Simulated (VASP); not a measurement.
Input of a VASP 6.6.1 run:

The input INCAR:

```
PREC = Accurate ; ENCUT = 520
EDIFF = 1E-6 ; ISMEAR = -1
SIGMA = 0.05 ; LREAL = False
LASPH = True ; NELM = 200
ALGO = Normal ; ISIF = 2
LWAVE = False ; LCHARG = False
ISPIN = 2 ; MAGMOM = 0 0 0 0 0 0 0 0 0 0 0 0 0 0
LORBIT = 11 ; LMAXMIX = 4
GGA = PE ; NBANDS = 72
GGA_COMPAT = False ; NELMDL = -8
```

The input KPOINTS:

```
Automatic mesh
0
Gamma
  2 2 1
```

Contents of POSCAR:

```
Mo4HCS8
1.0
    6.3600000000      0.0000000000      0.0000000000
   -3.1800000000      5.5079220000      0.0000000000
    0.0000000000      0.0000000000     14.1500000000
Mo S C H
4 8 1 1
Direct
   -0.0134406001      0.0017716300      0.1675142049
   -0.0170633592      0.5002113320      0.1859841696
    0.4874664723      0.0194354604      0.1874566078
    0.4878180583      0.4869562423      0.1862447350
    0.3086902574      0.1684154206      0.3072861484
    0.3257316986      0.1704869822      0.0675891166
    0.3254102626      0.6717513429      0.2926854417
    0.3263384838      0.6724977224      0.0789434629
    0.8238400477      0.1710200326      0.3082901767
    0.8138238853      0.1737726133      0.0724616961
    0.8270503276      0.6820692087      0.3060048763
    0.8149006467      0.6557289664      0.0718129329
   -0.0086930001      0.0107162011      0.3189732862
    0.3799770224      0.2136902084      0.4021100353
```

Potentials or basis: VASP PAW PBE potentials, release 64 (Mo_sv, S, C, H).

Command:

```bash
$ cat potpaw_PBE.64/Mo_sv/POTCAR potpaw_PBE.64/S/POTCAR potpaw_PBE.64/C/POTCAR potpaw_PBE.64/H/POTCAR > POTCAR
$ mpirun -np 1 vasp_std > vasp.out
```

Problem. Predict the largest force.

Solution. 0.376 eV/Å.

Problem. Estimate the net moment.

Solution. 0.00 μB per cell.

Forces on the atoms (eV/Å):
```
Mo  -0.076 -0.024 -0.066
Mo  -0.047  0.004 -0.032
Mo  -0.047 -0.013 -0.035
Mo  -0.058 -0.013 -0.023
S    0.002 -0.054  0.094
S   -0.072 -0.007  0.005
S   -0.066 -0.020  0.001
S   -0.058 -0.003  0.024
S    0.174 -0.111 -0.052
S   -0.093  0.008 -0.022
S   -0.001  0.080  0.017
S   -0.090 -0.030 -0.010
C    0.106  0.015  0.018
H    0.326  0.169  0.080
```

Caveat: the k points lie up to 0.57 Å⁻¹ apart.

Time and hardware: the PBE single point behind this (14 atoms in its input) took 24 min on one MPI rank of Intel Xeon 8259CL. The host was shared with other jobs.
